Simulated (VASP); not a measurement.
# Al in VASP: single point with PBE

Aim: the single point of Al with PBE.

Program: VASP 6.6.1. These are calculated values, not measurements. Logs are shortened: lines on timing, memory, paths and dates and some standing lists are left out, and cuts for length are marked.

### Step 1. The cell of the first run

The cell holds a slab with vacuum, 4 atoms: a = 2.936 Å, b = 2.936 Å, c = 28.019 Å, α = 90.00°, β = 90.00°, γ = 120.00°.

### Step 2. Single point, PBE

File INCAR:

```
SYSTEM = Al
  ALGO = Normal
  DIPOL = 0.5 0.5 0.657
  EDIFF = 1E-6
  ENCUT = 400
  GGA = PE
  GGA_COMPAT = .FALSE.
  IDIPOL = 3
  ISIF = 2
  ISMEAR = 1
  LASPH = .TRUE.
  LCHARG = .TRUE.
  LDIPOL = .TRUE.
  LELF = .TRUE.
  LREAL = .FALSE.
  LVACPOTAV = .TRUE.
  LVHAR = .TRUE.
  LWAVE = .FALSE.
  NBANDS = 14
  NELM = 120
  NELMDL = -8
  PREC = Accurate
  SIGMA = 0.1
```

File KPOINTS:

```
k-points
0
G
  15 15 1
  0 0 0
```

File POSCAR:

```
Al
1.0
    2.9361876910      0.0000000000      0.0000000000
   -1.4680938455      2.5428131307      0.0000000000
    0.0000000000      0.0000000000     28.0189837901
Al
4
Direct
    0.3333333333      0.6666666667      0.5385642198
    0.0000000000      1.0000000000      0.6176357464
    0.6666666667      0.3333333333      0.6957932688
    0.3333333333      0.6666666667      0.7756880049
```

Potentials or basis: VASP PAW PBE potentials, release 64 (Al).

Launch:

```sh
cat potpaw_PBE.64/Al/POTCAR > POTCAR
mpirun -np 1 vasp_std > vasp.out
```

OUTCAR:

```text
SYSTEM = Al
   EDIFF = 1E-6
   ENCUT = 400
   GGA = PE
   ISIF = 2
   ISMEAR = 1
   LASPH = .TRUE.
   LREAL = .FALSE.
   NELM = 120
   NELMDL = -8
   PREC = Accurate

 ion  position               nearest neighbor table
   1  0.333  0.667  0.539-   2 2.79   2 2.79   2 2.79
   2  0.000  0.000  0.618-   3 2.77   3 2.77   3 2.77   1 2.79   1 2.79   1 2.79
   3  0.667  0.333  0.696-   2 2.77   2 2.77   2 2.77   4 2.81   4 2.81   4 2.81
   4  0.333  0.667  0.776-   3 2.81   3 2.81   3 2.81

  LATTYP: Found a hexagonal cell.
 ALAT       =     2.9361876910
 C/A-ratio  =     9.5426405730

  Lattice vectors:

 A1 = (   2.9361876910,   0.0000000000,   0.0000000000)
 A2 = (  -1.4680938455,   2.5428131307,   0.0000000000)
 A3 = (   0.0000000000,   0.0000000000,  28.0189837901)

Analysis of symmetry for initial positions (statically):
=====================================================================
 Subroutine PRICEL returns:
 Original cell was already a primitive cell.

 Routine SETGRP: Setting up the symmetry group for a
 hexagonal supercell.

 Subroutine GETGRP returns: Found  6 space group operations
 (whereof  6 operations were pure point group operations)
 out of a pool of 24 trial point group operations.

The static configuration has the point symmetry C_3v.

Analysis of symmetry for dynamics (positions and initial velocities):
=====================================================================
 Subroutine PRICEL returns:
 Original cell was already a primitive cell.

 Routine SETGRP: Setting up the symmetry group for a
 hexagonal supercell.

 Subroutine GETGRP returns: Found  6 space group operations
 (whereof  6 operations were pure point group operations)
 out of a pool of 24 trial point group operations.

The dynamic configuration has the point symmetry C_3v.

 Subroutine INISYM returns: Found  6 space group operations
 (whereof  6 operations are pure point group operations),
 and found     1 'primitive' translations

----------------------------------------------------------------------------------------

                                     Primitive cell

  volume of cell :     209.1947

  direct lattice vectors                    reciprocal lattice vectors
     2.936187691  0.000000000  0.000000000     0.340577683  0.196632617  0.000000000
    -1.468093846  2.542813131  0.000000000     0.000000000  0.393265234  0.000000000
     0.000000000  0.000000000 28.018983790     0.000000000  0.000000000  0.035690088

  length of vectors
[... 106 lines left out ...]
     AMIX_MAG =   1.60;   BMIX_MAG =  1.00
  volume/ion in A,a.u.               =      52.30       352.93
  Fermi-wavevector in a.u.,A,eV,Ry     =   0.631372  1.193119  5.423692  0.398630
  Thomas-Fermi vector in A             =   1.694324
   LORBIT       =      0    0 simple, 1 ext, 2 COOP (PROOUT), +10 PAW based schemes
   GGA     = PE    functional components
   LHFCALC =     F    Hartree Fock is set to
   AEXX    =    0.0000 exact exchange contribution
   IVDW    =     0    specifies the selected vdW correction
   LEPSILON=     F    determine dielectric tensor
   LRPA    =     F    only Hartree local field effects (RPA)
 non-spin polarized calculation
 Methfessel and Paxton  Order N= 1 SIGMA  =   0.10
  energy-cutoff  :      400.00
  volume of cell :      209.19
 maximum number of plane-waves:      3835
 NGX is ok and might be reduce to    20

 dipolmoment           0.000000      0.000000      0.001351 electrons x Angstroem

 number of electron      12.0000000 magnetization

 dipolmoment           0.000000      0.000000     -0.000485 electrons x Angstroem

 Free energy of the ion-electron system (eV)
  ---------------------------------------------------
  ext. energy  EPLUGINS =         0.00000000
  ---------------------------------------------------
  free energy    TOTEN  =       -14.12209501 eV

  energy without entropy =      -14.12419182  energy(sigma->0) =      -14.12279395

 E-fermi :  -0.1421     XC(G=0):  -3.9018

 val. band max:       -0.2141448232   @ k =   0.2667   0.2000   0.0000
 cond. band min:      -0.1120684398   @ k =   0.3333   0.2000   0.0000
 fundamental gap:      0.1020763835
 Fermi energy:        -0.1420889195

 k-point     1 :       0.0000    0.0000    0.0000
  band No.  band energies     occupation
      1     -10.8884      2.00000
      2      -9.6814      2.00000
      3      -7.9139      2.00000
      4      -5.4133      2.00000
      5      -3.0792      2.00000
      6       0.0643     -0.01295
      7       2.4547      0.00000
      8       3.5727      0.00000
      9       3.8070      0.00000
     10       4.5972      0.00000
     11       4.7122      0.00000
     12       6.1917      0.00000
     13       6.2844      0.00000
     14       8.2905      0.00000
[... 377 lines left out ...]
      1      -4.6459      2.00000
      2      -4.6242      2.00000
      3      -3.5195      2.00000
      4      -3.4662      2.00000
      5      -1.9853      2.00000
      6      -1.4529      2.00000
      7      -0.4054      2.00125
      8       0.3300     -0.00000
      9       1.0584     -0.00000
     10       1.2372     -0.00000
     11       2.5510      0.00000
     12       2.8680      0.00000
     13       3.2536      0.00000
     14       5.0091      0.00000

 [... further k-points ...]

------------------------ aborting loop because EDIFF is reached ----------------------------------------

  FORCE on cell =-STRESS in cart. coord.  units (eV):
  Direction    XX          YY          ZZ          XY          YZ          ZX
  --------------------------------------------------------------------------------------
  -------------------------------------------------------------------------------------
  Total       -1.8049938     -1.8049938      1.1543577     -0.0000000      0.0000000      0.0000000
  in kB      -13.8240615    -13.8240615      8.8409788     -0.0000000      0.0000000      0.0000000
  external PRESSURE =      -6.2690480 kB  Pullay stress =       0.0000000 kB

 VOLUME and BASIS-vectors are now :
 -----------------------------------------------------------------------------
  energy-cutoff  :      400.00
  volume of cell :      209.19
      direct lattice vectors                 reciprocal lattice vectors
     2.936187691  0.000000000  0.000000000     0.340577683  0.196632617  0.000000000
    -1.468093846  2.542813131  0.000000000     0.000000000  0.393265234  0.000000000
     0.000000000  0.000000000 28.018983790     0.000000000  0.000000000  0.035690088

 POSITION                                       TOTAL-FORCE (eV/Angst)
 -----------------------------------------------------------------------------------
     -0.00000      1.69521     15.09002        -0.000000     -0.000000     -0.199964
      0.00000      0.00000     17.30553         0.000000     -0.000000     -0.006016
      1.46809      0.84760     19.49542         0.000000      0.000000      0.086228
     -0.00000      1.69521     21.73399        -0.000000      0.000000      0.119752
 -----------------------------------------------------------------------------------
    total drift:                                0.000000      0.000000     -0.000034

  FREE ENERGIE OF THE ION-ELECTRON SYSTEM (eV)
  ---------------------------------------------------
  free  energy   TOTEN  =       -14.1220950098 eV

  energy  without entropy=      -14.1241918210  energy(sigma->0) =      -14.12279395

 vacuum level on the upper side and lower side of the slab         3.808         3.820
```

stdout:

```text
POSCAR found type information on POSCAR Al
 POSCAR found :  1 types and       4 ions
 scaLAPACK will be used
 LDA part: xc-table for (Slater+PW92), standard interpolation
 POSCAR, INCAR and KPOINTS ok, starting setup
 FFT: planning ... GRIDC
 FFT: planning ... GRID_SOFT
 FFT: planning ... GRID
 WAVECAR not read
 entering main loop
 -----------------------------------------------------------------------------
|                                                                             |
|           W    W    AA    RRRRR   N    N  II  N    N   GGGG   !!!           |
|           W    W   A  A   R    R  NN   N  II  NN   N  G    G  !!!           |
|           W    W  A    A  R    R  N N  N  II  N N  N  G       !!!           |
|           W WW W  AAAAAA  RRRRR   N  N N  II  N  N N  G  GGG   !            |
|           WW  WW  A    A  R   R   N   NN  II  N   NN  G    G                |
|           W    W  A    A  R    R  N    N  II  N    N   GGGG   !!!           |
|                                                                             |
|     Did not find any points to average over, which means that no vacuum     |
|     field-free region was found. Please increase the size of  your cell     |
|     in the dimension of the dipole correction to obtain accurate            |
|     workfunction values.                                                    |
|                                                                             |
 -----------------------------------------------------------------------------
```

It took 1.9 min on 1 thread of Intel Xeon (Emerald Rapids), shared host; peak memory 0.26 GiB.

What came out:

* Free energy: -14.1221 eV
* Largest force: 0.200 eV/Å
* Band gap on the k mesh: zero (bands 6 and 7 overlap by 1.99 eV)

Forces on the atoms (eV/Å):
```
Al   0.000  0.000 -0.200
Al   0.000  0.000 -0.006
Al   0.000  0.000  0.086
Al   0.000  0.000  0.120
```

The gap in the log of VASP goes by the Fermi energy; the results here count the filled bands.